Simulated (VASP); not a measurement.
# PtSe2 (C2/m) in VASP: notebook

The runs below take PtSe2 through single point, with PBEsol.

Everything below comes from runs of VASP 6.6.1. Logs are shortened: lines on timing, memory, paths and dates and some standing lists are left out, and cuts for length are marked.

### 1 The cell of the first run

Symmetry: C2/m, No. 12, monoclinic system. The conventional cell has a = 6.789 Å, b = 3.724 Å, c = 5.062 Å, α = 90.00°, β = 90.00°, γ = 90.00°. Within 3.3 Å of Pt (site symmetry 2/m) lie 6 Se at 2.52 to 2.59 Å. Se (site symmetry m) has 3 Pt at 2.52 to 2.59 Å and 6 Se at 3.34 to 3.40 Å within 3.4 Å.

### 2 Single point, PBEsol (strain +0.0525 x Voigt [0, 1, 0, 0, 0, 0])

File INCAR:

```
PREC = Accurate
ENCUT = 520
EDIFF = 1E-7
ISMEAR = 0
SIGMA = 0.15
LREAL = F
LASPH = T
NELM = 80
ALGO = Normal
ISIF = 2
LWAVE = F
LCHARG = F
GGA = PS
NBANDS = 18
```

File KPOINTS:

```
regular mesh
0
Gamma
  12 12 10
```

File POSCAR:

```
PtSe2
1.0
    3.7240006046      0.0000000000      0.0000000000
   -1.8620003023      3.3943957815      0.0000000000
    0.0000000000      0.0000000000      5.0620000000
Pt Se
1 2
Direct
    0.0000000000      0.0000000000      0.0000000000
    0.3333333333      0.6666666667      0.2500000000
    0.6666666667      0.3333333333      0.7500000000
```

Potentials or basis: VASP PAW PBE potentials, release 64 (Pt, Se).

Run with:

```console
> cat potpaw_PBE.64/Pt/POTCAR potpaw_PBE.64/Se/POTCAR > POTCAR
> mpirun -np 1 vasp_std > vasp.out
```

OUTCAR:

```text
PREC = Accurate
   ENCUT = 520
   EDIFF = 1E-7
   ISMEAR = 0
   LREAL = F
   LASPH = T
   NELM = 80
   ISIF = 2
   GGA = PS

 ion  position               nearest neighbor table
   1  0.000  0.000  0.000-   2 2.52   3 2.52   3 2.52   2 2.52   3 2.59   2 2.59
   2  0.333  0.667  0.250-   1 2.52   1 2.52   1 2.59
   3  0.667  0.333  0.750-   1 2.52   1 2.52   1 2.59

  LATTYP: Found a base centered orthorhombic cell.
 ALAT       =     3.7240006046
 B/A-ratio  =     1.8229834750
 C/A-ratio  =     1.3592908642

  Lattice vectors:

 A1 = (   1.8620003023,  -3.3943957815,   0.0000000000)
 A2 = (   1.8620003023,   3.3943957815,   0.0000000000)
 A3 = (   0.0000000000,   0.0000000000,   5.0620000000)

Analysis of symmetry for initial positions (statically):
=====================================================================
 Subroutine PRICEL returns:
 Original cell was already a primitive cell.

 Routine SETGRP: Setting up the symmetry group for a
 base centered orthorhombic supercell.

 Subroutine GETGRP returns: Found  4 space group operations
 (whereof  4 operations were pure point group operations)
 out of a pool of  8 trial point group operations.

The static configuration has the point symmetry C_2h.

Analysis of symmetry for dynamics (positions and initial velocities):
=====================================================================
 Subroutine PRICEL returns:
 Original cell was already a primitive cell.

 Routine SETGRP: Setting up the symmetry group for a
 base centered orthorhombic supercell.

 Subroutine GETGRP returns: Found  4 space group operations
 (whereof  4 operations were pure point group operations)
 out of a pool of  8 trial point group operations.

The dynamic configuration has the point symmetry C_2h.

 Subroutine INISYM returns: Found  4 space group operations
 (whereof  4 operations are pure point group operations),
 and found     1 'primitive' translations

----------------------------------------------------------------------------------------

                                     Primitive cell

  volume of cell :      63.9874

  direct lattice vectors                    reciprocal lattice vectors
     3.724000605  0.000000000  0.000000000     0.268528420  0.147301621  0.000000000
    -1.862000302  3.394395782  0.000000000     0.000000000  0.294603241  0.000000000
     0.000000000  0.000000000  5.062000000     0.000000000  0.000000000  0.197550375

  length of vectors
     3.724000605  3.871558839  5.062000000     0.306276476  0.294603241  0.197550375

[... 83 lines left out ...]
   LREAL  =      F    real-space projection
   EDIFFG = 0.1E-05   stopping-criterion for IOM
   NSW    =      0    number of steps for IOM
   IBRION =     -1    ionic relax: 0-MD 1-quasi-New 2-CG
   NFREE  =      0    steps in history (QN), initial steepest desc. (CG)
   ISIF   =      2    stress and relaxation
   ISYM   =      2    0-nonsym 1-usesym 2-fastsym
   POTIM  = 0.5000    time-step for ionic-motion
   TEBEG  =    0.0;   TEEND  =   0.0 temperature during run
   PSTRESS=    0.0 pullay stress
   NELECT =      22.0000    total number of electrons
   NUPDOWN=      -1.0000    fix difference up-down
   EMIN   =  10.00;   EMAX   =-10.00  energy-range for DOS
   EFERMI =   0.00;   METHOD = LEGACY
   ISMEAR =     0;   SIGMA  =   0.15  broadening in eV -4-tet -1-fermi 0-gaus
   EFERMI_NEDOS =   21; number of points for ismear=-14 and -15
   IALGO  =     38    algorithm
   IMIX   =      4    mixing-type and parameters
     AMIX     =   0.40;   BMIX     =  1.00
     AMIX_MAG =   1.60;   BMIX_MAG =  1.00
  volume/ion in A,a.u.               =      21.33       143.94
  Fermi-wavevector in a.u.,A,eV,Ry     =   1.146879  2.167287 17.896171  1.315331
  Thomas-Fermi vector in A             =   2.283561
   LORBIT       =      0    0 simple, 1 ext, 2 COOP (PROOUT), +10 PAW based schemes
   GGA     = PS    functional components
   LHFCALC =     F    Hartree Fock is set to
   AEXX    =    0.0000 exact exchange contribution
   IVDW    =     0    specifies the selected vdW correction
   LEPSILON=     F    determine dielectric tensor
   LRPA    =     F    only Hartree local field effects (RPA)
 non-spin polarized calculation
 Gauss-broadening in eV      SIGMA  =   0.15
  energy-cutoff  :      520.00
  volume of cell :       63.99
 maximum number of plane-waves:      1743
   NGX = 13   NGY = 15   NGZ = 19

 number of electron      22.0000000 magnetization

 Free energy of the ion-electron system (eV)
  ---------------------------------------------------
  ext. energy  EPLUGINS =         0.00000000
  ---------------------------------------------------
  free energy    TOTEN  =       -15.82581981 eV

  energy without entropy =      -15.81748254  energy(sigma->0) =      -15.82165117

 E-fermi :   5.6491     XC(G=0): -10.5682

 val. band max:        5.6408013127   @ k =   0.4167   0.2500   0.1000
 cond. band min:       5.6520839731   @ k =  -0.1667   0.0833   0.0000
 fundamental gap:      0.0112826604
 Fermi energy:         5.6490848611

 k-point     1 :       0.0000    0.0000    0.0000
  band No.  band energies     occupation
      1      -9.5865      2.00000
      2      -6.9535      2.00000
      3      -1.0229      2.00000
      4      -0.4253      2.00000
      5      -0.3808      2.00000
      6       1.9197      2.00000
[... 481 lines left out ...]
      5       0.7380      2.00000
      6       1.0122      2.00000
[... 10 lines left out ...]
     17      14.6809      0.00000
     18      15.3234      0.00000

 [... further k-points ...]

------------------------ aborting loop because EDIFF is reached ----------------------------------------

  FORCE on cell =-STRESS in cart. coord.  units (eV):
  Direction    XX          YY          ZZ          XY          YZ          ZX
  --------------------------------------------------------------------------------------
  -------------------------------------------------------------------------------------
  Total       -0.8398995     -3.3770125     -1.2332765      0.0000000     -0.6038998      0.0000000
  in kB      -21.0302061    -84.5568667    -30.8799551      0.0000000    -15.1210210      0.0000000
  external PRESSURE =     -45.4890093 kB  Pullay stress =       0.0000000 kB

 VOLUME and BASIS-vectors are now :
 -----------------------------------------------------------------------------
  energy-cutoff  :      520.00
  volume of cell :       63.99
      direct lattice vectors                 reciprocal lattice vectors
     3.724000605  0.000000000  0.000000000     0.268528420  0.147301621  0.000000000
    -1.862000302  3.394395782  0.000000000     0.000000000  0.294603241  0.000000000
     0.000000000  0.000000000  5.062000000     0.000000000  0.000000000  0.197550375

 POSITION                                       TOTAL-FORCE (eV/Angst)
 -----------------------------------------------------------------------------------
      0.00000      0.00000      0.00000        -0.000000      0.000000     -0.000000
     -0.00000      2.26293      1.26550        -0.000000     -0.150880     -0.193401
      1.86200      1.13147      3.79650         0.000000      0.150880      0.193401
 -----------------------------------------------------------------------------------
    total drift:                               -0.000000     -0.000000     -0.000000

  FREE ENERGIE OF THE ION-ELECTRON SYSTEM (eV)
  ---------------------------------------------------
  free  energy   TOTEN  =       -15.8258198087 eV

  energy  without entropy=      -15.8174825411  energy(sigma->0) =      -15.82165117
```

OSZICAR:

```text
N       E                     dE             d eps       ncg     rms          rms(c)
DAV:   1     0.106649796813E+03    0.10665E+03   -0.99547E+03 14496   0.107E+03
DAV:   2    -0.115571581743E+02   -0.11821E+03   -0.11435E+03 17694   0.207E+02
DAV:   3    -0.166402707987E+02   -0.50831E+01   -0.50342E+01 17218   0.430E+01
DAV:   4    -0.166805523095E+02   -0.40282E-01   -0.40262E-01 17798   0.417E+00
DAV:   5    -0.166809811835E+02   -0.42887E-03   -0.42886E-03 17464   0.417E-01    0.118E+01
DAV:   6    -0.161216025572E+02    0.55938E+00   -0.48440E+00 14802   0.193E+01    0.744E+00
DAV:   7    -0.158510620433E+02    0.27054E+00   -0.93070E-01 14624   0.937E+00    0.354E+00
DAV:   8    -0.158292118936E+02    0.21850E-01   -0.66773E-02 15664   0.160E+00    0.827E-01
DAV:   9    -0.158258171256E+02    0.33948E-02   -0.78473E-03 15784   0.828E-01    0.216E-01
DAV:  10    -0.158258235488E+02   -0.64232E-05   -0.12843E-03 15854   0.208E-01    0.347E-02
DAV:  11    -0.158258199428E+02    0.36060E-05   -0.51770E-05 18290   0.624E-02    0.210E-02
DAV:  12    -0.158258197195E+02    0.22329E-06   -0.46030E-06 15726   0.152E-02    0.306E-03
DAV:  13    -0.158258198087E+02   -0.89172E-07   -0.47702E-07 18466   0.408E-03
   1 F= -.15825820E+02 E0= -.15821651E+02  d E =-.833727E-02
```

stdout:

```text
POSCAR found type information on POSCAR PtSe
 POSCAR found :  2 types and       3 ions
 scaLAPACK will be used
 -----------------------------------------------------------------------------
|                                                                             |
|                                                                             |
|     You enforced a specific xc type in the INCAR file but a different       |
|     I HOPE YOU KNOW WHAT YOU ARE DOING!                                     |
|                                                                             |
 -----------------------------------------------------------------------------

 LDA part: xc-table for (Slater+PW92), standard interpolation
 POSCAR, INCAR and KPOINTS ok, starting setup
 FFT: planning ... GRIDC
 FFT: planning ... GRID_SOFT
 FFT: planning ... GRID
 WAVECAR not read
 entering main loop
```

It took 4.1 min on 1 thread of Intel Xeon Platinum 8488C (Sapphire Rapids), shared host; peak memory 0.54 GiB.

What came out:

```yaml
Free_energy: -15.8258 eV
Pressure: -4.5 GPa
Largest_force: 0.245 eV/Å
Band_gap_on_the_k_mesh: zero (bands 11 and 12 overlap by 0.59 eV)
```

Forces in eV/Å, atoms in the order of the input:
```
Pt   0.000  0.000  0.000
Se   0.000 -0.151 -0.193
Se   0.000  0.151  0.193
```

Caveat: the cell differs from its parent crystal (strain +0.0525 x Voigt [0, 1, 0, 0, 0, 0]); the stress differs along the axes, from -8 to -2 GPa; the PAW data sets were made with another functional, which shifts forces and pressure a little; spin-orbit coupling is left out, which moves the levels of the heavy elements.

### 3 Single point, PBEsol (strain -0.0600 x Voigt [0, 1, 0, 0, 0, 0])

File INCAR:

```
SYSTEM = PtSe2
  PREC = Accurate
  ENCUT = 520
  EDIFF = 1E-6
  ISMEAR = 0
  SIGMA = 0.15
  LREAL = .False.
  LASPH = .True.
  NELM = 60
  ALGO = Fast
  ISIF = 2
  LWAVE = .False.
  LCHARG = .False.
  GGA = PS
  NBANDS = 18
```

File KPOINTS:

```
Automatic mesh
0
Gamma
  12 12 10
  0 0 0
```

POSCAR: that of step 2 with these lines changed.

```diff
@@ -3,3 +3,3 @@
     3.7240006046      0.0000000000      0.0000000000
-   -1.8620003023      3.3943957815      0.0000000000
+   -1.8620003023      3.0315743797      0.0000000000
     0.0000000000      0.0000000000      5.0620000000
```

Potentials or basis: VASP PAW PBE potentials, release 64 (Pt, Se).

Run with:

```console
> cat potpaw_PBE.64/Pt/POTCAR potpaw_PBE.64/Se/POTCAR > POTCAR
> mpirun -np 1 vasp_std > vasp.out
```

It took 8.4 min on 1 thread of Oxide Virtual Turin-like, shared host; peak memory 0.47 GiB.

It converged, with:

| Quantity | Value |
| --- | --- |
| Free energy | -15.6226 eV |
| Pressure | 13.8 GPa |
| Largest force | 1.336 eV/Å |
| Band gap on the k mesh | zero (bands 11 and 12 overlap by 0.48 eV) |

Forces on the atoms (eV/Å):
```
Pt   0.000  0.000  0.000
Se   0.000  0.560  1.213
Se   0.000 -0.560 -1.213
```

Stress tensor (GPa, compression positive):
```
10.26  0.00  0.00
 0.00 21.97  5.00
 0.00  5.00  9.19
```

Levels at points of the mesh, in eV from the Fermi level:
```tsv
k point	band 9	band 10	band 11	band 12	band 13	band 14
(0.00, 0.00, 0.00)	-1.19	-0.89	0.35	1.57	1.76	3.53
(0.50, 0.00, 0.00)	-3.56	-3.44	-3.13	0.62	2.67	5.21
(0.00, 0.50, 0.00)	-3.75	-3.74	-3.06	0.91	2.43	4.57
(0.00, 0.00, 0.50)	-1.68	-1.62	-1.30	2.47	2.64	4.62
(0.50, 0.00, 0.50)	-3.47	-2.78	-1.53	1.17	1.87	4.55
(0.00, 0.50, 0.50)	-3.37	-3.28	-1.65	0.91	1.88	4.30
```

Caveat: the cell differs from its parent crystal (strain -0.0600 x Voigt [0, 1, 0, 0, 0, 0]); the stress differs along the axes, from 9 to 22 GPa; the PAW data sets were made with another functional, which shifts forces and pressure a little; spin-orbit coupling is left out, which moves the levels of the heavy elements.
